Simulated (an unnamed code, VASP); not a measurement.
# One calculation of Hg, two programs

INCAR

```
SYSTEM = Hg
PREC = Accurate
ENCUT = 520
EDIFF = 1E-6
ISMEAR = -1
SIGMA = 0.1
LREAL = .FALSE.
LASPH = .TRUE.
NELM = 60
ALGO = Normal
ISIF = 2
LWAVE = .FALSE.
LCHARG = .TRUE.
LELF = .TRUE.
LVHAR = .TRUE.
NBANDS = 32
```

KPOINTS

```
Automatic mesh
0
G
  13 13 4
  0 0 0
```

Contents of POSCAR:

```
Hg
1.0
    3.1219409214      0.0000000000      0.0000000000
   -1.5609704607      2.7036801470      0.0000000000
    0.0000000000      0.0000000000     10.5085343425
Hg
4
Direct
    0.0000000000      1.0000000000      0.0000000000
    0.0000000000      1.0000000000      0.5000000000
    0.3333333333      0.6666666667      0.2500000000
    0.6666666667      0.3333333333      0.7500000000
```

Input for the unnamed code:

```yaml
crystal:
  lattice:
    - [3.1219409214, 0.0, 0.0]
    - [-1.5609704607, 2.703680147, 0.0]
    - [0.0, 0.0, 10.5085343425]
  atoms:
    - { symbol: Hg, position: [0.0, 1.0, 0.0] }
    - { symbol: Hg, position: [0.0, 1.0, 0.5] }
    - { symbol: Hg, position: [0.3333333333, 0.6666666667, 0.25] }
    - { symbol: Hg, position: [0.6666666667, 0.3333333333, 0.75] }
hamiltonian:
  xc: lda
  pseudopotentials:
    kind: paw
    paw:
      Hg: "pseudopotentials/Hg.paw"
basis:
  ecutwfc: 420
  fft_grid_basis: typed
kpoints:
  mp_grid: { grid: [13, 13, 4], shift: [0, 0, 0] }
magnetization:
  spin_polarized: false
scf:
  occupations: { method: fermi_dirac, width: 0.1 }
  lower_state_search: "off"
output:
  stress: true
  write_density: true
  write_potential: true
  elf: true
  volumetric_format: npy
```

Alike in both runs: task single point; functional LDA; k mesh 13 × 13 × 4; occupations fermi-dirac, width 0.1 eV; no spin polarisation.

```csv
,VASP,unnamed code
version,VASP 6.6.1,unnamed code
potentials or method,"VASP PAW LDA potentials, release 64 (Hg), cutoff 520 eV","plane waves (420 eV) with PAW, scalar-relativistic"
valence electrons in the cell,48,80
```

VASP gave:

```
pressure (GPa)                                                : 0.5
traceless stress, the component that is largest in VASP (GPa) : -0.31
```

Question: What did the unnamed code give for the same quantities?

Answer: Pressure (GPa): -0.1; traceless stress, the component that is largest in VASP (GPa): -0.29.

LDA's correlation is that of Perdew and Zunger in VASP and of Perdew and Wang (1992) in the unnamed code. VASP's potentials hold 48 valence electrons a cell and the unnamed code's 80, so a difference there can come from the potentials and not from the codes.

Spin-orbit coupling is off throughout.

Run times:

|  | unnamed code | VASP |
| --- | --- | --- |
| wall time | 7 s | not given |
| run on | 2 threads | 1 core |
| processor | Arm Neoverse V1 | Intel Xeon 6975P-C |
| launch command | not recorded | `mpirun -np 1 vasp_std > vasp.out` |

Each run was timed once on a shared host, so it is rough. A run may also have computed things that aren't shown. The unnamed code was a development build.
